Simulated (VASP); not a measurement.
CsPbCl3:

```xyz
5
Lattice="5.6798 0.0000 0.0000 0.0000 5.6798 0.0000 0.0000 0.0000 5.6798" Properties=species:S:1:pos:R:3 pbc="T T T"
Cs    0.0000    0.0000    0.0000
Pb    2.8399    2.8399    2.8399
Cl    0.0000    2.8399    2.8399
Cl    2.8399    0.0000    2.8399
Cl    2.8399    2.8399    0.0000
```

Base run:

* Program: VASP 6.6.1
* Functional: PBE
* Potentials or basis: VASP PAW PBE potentials, release 64 (Cs_sv, Pb_d, Cl)
* Cutoff: 500 eV
* k mesh: 4 × 4 × 4
* Occupations: gaussian, width 0.1 eV
* Spin: no spin polarisation

Its results: band gap on the k mesh 2.10 eV; pressure 0.7 GPa.

Problem. After a change of settings the same cell gave: band gap on the k mesh 2.04 eV; pressure 1.8 GPa. Which change was it?
A. k mesh from 4 × 4 × 4 to 2 × 2 × 2
B. k mesh from 4 × 4 × 4 to 2 × 2 × 2; dispersion from none to D3(BJ)
C. dispersion from none to D3(BJ)

Solution. A.

Caveats: some runs use coarse meshes; spin-orbit coupling is left out, which moves the levels of the heavy elements.

Wall time of the runs with 5 atoms in the input: PBE single point (2 runs), 26 to 49 s each; PBE+D3(BJ) single point (2 runs), 35 to 50 s each. They ran on one MPI rank of Intel Xeon Platinum 8375C (Ice Lake). Each time covers all that its run computed. The hosts were shared with other jobs, which can slow a run.
